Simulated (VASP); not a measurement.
# Co (P6_3/mmc) in VASP: a series of runs

Runs on Co. Level: LDA. Tasks: single point, relaxation of cell and atoms.

Everything below comes from runs of VASP 6.6.1. Logs are shortened: lines on timing, memory, paths and dates and some standing lists are left out, and cuts for length are marked.

## 1. The cell of the first run

It takes space group P6_3/mmc (No. 194, hexagonal). Conventional cell: a = 2.400 Å, b = 2.400 Å, c = 3.866 Å, α = 90.00°, β = 90.00°, γ = 120.00°. Co (site symmetry -6m2) has 12 Co at 2.38 to 2.40 Å within 3.1 Å.

## 2. Single point, LDA

INCAR

```
PREC = Accurate
ENCUT = 520
EDIFF = 1E-7
ISMEAR = -1
SIGMA = 0.1
LREAL = False
LASPH = True
NELM = 60
ALGO = Normal
ISIF = 2
LWAVE = False
LCHARG = False
GGA = CA
NBANDS = 16
```

KPOINTS

```
Automatic mesh
0
Gamma
  14 14 8
```

POSCAR

```
Co
1.0
    2.3995686431      0.0000000000      0.0000000000
   -1.1997843215      2.0780874031      0.0000000000
    0.0000000000      0.0000000000      3.8656883452
Co
2
Direct
    0.3333333333      0.6666666667      0.2500000000
    0.6666666667      0.3333333333      0.7500000000
```

Potentials or basis: VASP PAW LDA potentials, release 64 (Co).

Started as:

```
$ cat potpaw_LDA.64/Co/POTCAR > POTCAR
$ mpirun -np 1 vasp_std > vasp.out
```

OUTCAR:

```text
PREC = Accurate
   ENCUT = 520
   EDIFF = 1E-7
   ISMEAR = -1
   LREAL = False
   LASPH = True
   NELM = 60
   ISIF = 2
   GGA = CA

 ion  position               nearest neighbor table
   1  0.333  0.667  0.250-   2 2.38   2 2.38   2 2.38   2 2.38   2 2.38   2 2.38
   2  0.667  0.333  0.750-   1 2.38   1 2.38   1 2.38   1 2.38   1 2.38   1 2.38

  LATTYP: Found a hexagonal cell.
 ALAT       =     2.3995686431
 C/A-ratio  =     1.6109930242

  Lattice vectors:

 A1 = (   2.3995686431,   0.0000000000,   0.0000000000)
 A2 = (  -1.1997843215,   2.0780874031,   0.0000000000)
 A3 = (   0.0000000000,   0.0000000000,   3.8656883452)

Analysis of symmetry for initial positions (statically):
=====================================================================
 Subroutine PRICEL returns:
 Original cell was already a primitive cell.

 Routine SETGRP: Setting up the symmetry group for a
 hexagonal supercell.

 Subroutine GETGRP returns: Found 24 space group operations
 (whereof 12 operations were pure point group operations)
 out of a pool of 24 trial point group operations.

The static configuration has the point symmetry D_3d.
 The point group associated with its full space group is D_6h.

Analysis of symmetry for dynamics (positions and initial velocities):
=====================================================================
 Subroutine PRICEL returns:
 Original cell was already a primitive cell.

 Routine SETGRP: Setting up the symmetry group for a
 hexagonal supercell.

 Subroutine GETGRP returns: Found 24 space group operations
 (whereof 12 operations were pure point group operations)
 out of a pool of 24 trial point group operations.

The dynamic configuration has the point symmetry D_3d.
 The point group associated with its full space group is D_6h.

 Subroutine INISYM returns: Found 24 space group operations
 (whereof 12 operations are pure point group operations),
 and found     1 'primitive' translations

----------------------------------------------------------------------------------------

                                     Primitive cell

  volume of cell :      19.2763

  direct lattice vectors                    reciprocal lattice vectors
     2.399568643  0.000000000  0.000000000     0.416741568  0.240605857  0.000000000
    -1.199784321  2.078087403  0.000000000     0.000000000  0.481211713  0.000000000
     0.000000000  0.000000000  3.865688345     0.000000000  0.000000000  0.258686141

[... 82 lines left out ...]
   NELM   =     60;   NELMIN=  2; NELMDL= -5     # of ELM steps
   EDIFF  = 0.1E-06   stopping-criterion for ELM
   LREAL  =      F    real-space projection
   EDIFFG = 0.1E-05   stopping-criterion for IOM
   NSW    =      0    number of steps for IOM
   IBRION =     -1    ionic relax: 0-MD 1-quasi-New 2-CG
   NFREE  =      0    steps in history (QN), initial steepest desc. (CG)
   ISIF   =      2    stress and relaxation
   ISYM   =      2    0-nonsym 1-usesym 2-fastsym
   POTIM  = 0.5000    time-step for ionic-motion
   TEBEG  =    0.0;   TEEND  =   0.0 temperature during run
   PSTRESS=    0.0 pullay stress
   NELECT =      18.0000    total number of electrons
   NUPDOWN=      -1.0000    fix difference up-down
   EMIN   =  10.00;   EMAX   =-10.00  energy-range for DOS
   EFERMI =   0.00;   METHOD = LEGACY
   ISMEAR =    -1;   SIGMA  =   0.10  broadening in eV -4-tet -1-fermi 0-gaus
   EFERMI_NEDOS =   21; number of points for ismear=-14 and -15
   IALGO  =     38    algorithm
   IMIX   =      4    mixing-type and parameters
     AMIX     =   0.40;   BMIX     =  1.00
     AMIX_MAG =   1.60;   BMIX_MAG =  1.00
  volume/ion in A,a.u.               =       9.64        65.04
  Fermi-wavevector in a.u.,A,eV,Ry     =   1.600139  3.023824 34.836969  2.560445
  Thomas-Fermi vector in A             =   2.697322
   LORBIT       =      0    0 simple, 1 ext, 2 COOP (PROOUT), +10 PAW based schemes
   GGA     = CA    functional components
   LHFCALC =     F    Hartree Fock is set to
   AEXX    =    0.0000 exact exchange contribution
   IVDW    =     0    specifies the selected vdW correction
   LEPSILON=     F    determine dielectric tensor
   LRPA    =     F    only Hartree local field effects (RPA)
 non-spin polarized calculation
  energy-cutoff  :      520.00
  volume of cell :       19.28
 maximum number of plane-waves:       543
 NGX is ok and might be reduce to    18
   NGX =  9   NGY =  9   NGZ = 15

 number of electron      18.0000022 magnetization

 Free energy of the ion-electron system (eV)
  ---------------------------------------------------
  ext. energy  EPLUGINS =         0.00000000
  ---------------------------------------------------
  free energy    TOTEN  =       -16.15948391 eV

  energy without entropy =      -15.99550024  energy(sigma->0) =      -16.07749208

 E-fermi :  11.7710     XC(G=0): -14.4625

 val. band max:       11.7621810814   @ k =   0.3571   0.2857   0.2500
 cond. band min:      11.7794641921   @ k =   0.3571   0.0714   0.2500
 fundamental gap:      0.0172831107
 Fermi energy:        11.7709695927

 k-point     1 :       0.0000    0.0000    0.0000
  band No.  band energies     occupation
      1       2.1787      2.00000
      2       6.4196      2.00000
      3       9.6342      2.00000
      4       9.6585      2.00000
      5       9.6585      2.00000
      6      10.0703      2.00000
[... 433 lines left out ...]
      3       7.8470      2.00000
      4       8.2123      2.00000
      5       9.2263      2.00000
      6       9.3641      2.00000
[... 8 lines left out ...]
     15      25.4800      0.00000
     16      26.8269      0.00000

 [... further k-points ...]

------------------------ aborting loop because EDIFF is reached ----------------------------------------

  FORCE on cell =-STRESS in cart. coord.  units (eV):
  Direction    XX          YY          ZZ          XY          YZ          ZX
  --------------------------------------------------------------------------------------
  -------------------------------------------------------------------------------------
  Total       -0.1020411     -0.1020411     -0.1158239     -0.0000000     -0.0000000      0.0000000
  in kB       -8.4812902     -8.4812902     -9.6268669     -0.0000000     -0.0000000      0.0000000
  external PRESSURE =      -8.8631491 kB  Pullay stress =       0.0000000 kB

 VOLUME and BASIS-vectors are now :
 -----------------------------------------------------------------------------
  energy-cutoff  :      520.00
  volume of cell :       19.28
      direct lattice vectors                 reciprocal lattice vectors
     2.399568643  0.000000000  0.000000000     0.416741568  0.240605857  0.000000000
    -1.199784321  2.078087403  0.000000000     0.000000000  0.481211713  0.000000000
     0.000000000  0.000000000  3.865688345     0.000000000  0.000000000  0.258686141

 POSITION                                       TOTAL-FORCE (eV/Angst)
 -----------------------------------------------------------------------------------
     -0.00000      1.38539      0.96642        -0.000000      0.000000      0.000000
      1.19978      0.69270      2.89927         0.000000      0.000000      0.000000
 -----------------------------------------------------------------------------------
    total drift:                                0.000000     -0.000000     -0.000000

  FREE ENERGIE OF THE ION-ELECTRON SYSTEM (eV)
  ---------------------------------------------------
  free  energy   TOTEN  =       -16.1594839115 eV

  energy  without entropy=      -15.9955002388  energy(sigma->0) =      -16.07749208
```

Wall time 20 s (1 thread of AMD EPYC 7R13 (Zen 3), shared host); peak memory 0.11 GiB.

What came out:

- Free energy: -16.1595 eV
- Pressure: -0.9 GPa
- Band gap on the k mesh: zero (band 9 reaches 12.20 eV, above the bottom of band 10 at 10.43 eV)

Caveat: the run has no spin polarisation. Spin polarisation is off, so any magnetic state and its effect on volume and gap are missing.

## 3. Relaxation of cell and atoms, LDA

This run uses another cell than the first one, of 11.07 Å³/atom, 1.149 times its volume.

INCAR

```
PREC = Accurate ; ENCUT = 600
EDIFF = 1E-6 ; ISMEAR = -1
SIGMA = 0.1 ; LREAL = F
LASPH = T ; NELM = 80
ALGO = Normal ; ISIF = 3
LWAVE = F ; LCHARG = F
GGA = CA ; IBRION = 2
NSW = 80 ; EDIFFG = -0.01
```

KPOINTS is that of step 2.

POSCAR

```
Co
1.0
    2.5070990085      0.0000000000      0.0000000000
   -1.2535495042      2.1712114311      0.0000000000
    0.0000000000      0.0000000000      4.0686000000
Co
2
Direct
    0.3333333333      0.6666666667      0.2500000000
    0.6666666667      0.3333333333      0.7500000000
```

Potentials or basis: VASP PAW LDA potentials, release 64 (Co).

Started as:

```
$ cat potpaw_LDA.64/Co/POTCAR > POTCAR
$ mpirun -np 1 vasp_std > vasp.out
```

It took 1.9 min on 1 thread of AMD EPYC 7R13 (Zen 3), shared host; peak memory 0.14 GiB.

Results (log left out):

```
Free energy                            : -16.1609 eV
Relaxed volume                         : 9.61 Å³/atom
Relaxed cell                           : a = 2.397 Å, b = 2.397 Å, c = 3.861 Å, α = 90.00°, β = 90.00°, γ = 120.00°
Space group after relaxing (to 0.05 Å) : P6_3/mmc (No. 194)
Energy gained by relaxing              : 163.9 meV/atom
Ionic steps                            : 9
Pressure after relaxing                : 0.0 GPa
Band gap on the k mesh                 : zero (band 9 reaches 12.25 eV, above the bottom of band 10 at 10.47 eV)
```

The path:
| step | energy change (eV) | largest force (eV/Å) | pressure (GPa) | volume (Å³) |
| --- | --- | --- | --- | --- |
| 1 | 0.0000 | 0.0000 | -31.12 | 22.15 |
| 2 | 0.4403 | 0.0000 | 89.76 | 15.94 |
| 3 | -0.3268 | 0.0000 | -1.97 | 19.34 |
| 4 | -0.3276 | 0.0000 | -0.46 | 19.25 |
| 5 | -0.3276 | 0.0000 | 0.40 | 19.19 |
| 6 | -0.3277 | 0.0000 | -0.55 | 19.25 |
| 7 | -0.3278 | 0.0000 | -0.34 | 19.24 |
| 8 | -0.3278 | 0.0000 | 0.15 | 19.21 |
| 9 | -0.3278 | 0.0000 | 0.00 | 19.22 |

Final structure:
```
Co
1.0
     2.39737    0.00000    0.00000
    -1.19868    2.07618    0.00000
     0.00000    0.00000    3.86097
Co
2
Cartesian
  0.0000 1.3841 0.9652
  1.1987 0.6921 2.8957
```

Levels at points of the mesh, in eV from the Fermi level:
```tsv
k point	band 6	band 7	band 8	band 9	band 10	band 11	band 12	band 13
(0.00, 0.00, 0.00)	-1.71	-1.71	-1.29	-1.29	-0.06	0.12	0.12	7.98
(0.50, 0.00, 0.00)	-2.08	-1.65	0.28	0.43	0.48	2.17	4.36	10.91
(0.00, 0.00, 0.50)	-2.21	-2.21	-2.21	-0.26	-0.26	-0.26	-0.26	16.76
(0.50, 0.00, 0.50)	-1.13	-0.40	-0.40	0.40	0.40	2.06	2.06	8.80
```

Caveat: the volume moved by -13 % from the deposited cell, more than functionals usually miss; the run has no spin polarisation. LDA usually gives volumes a few per cent too small.

[end of part 1 of 2]
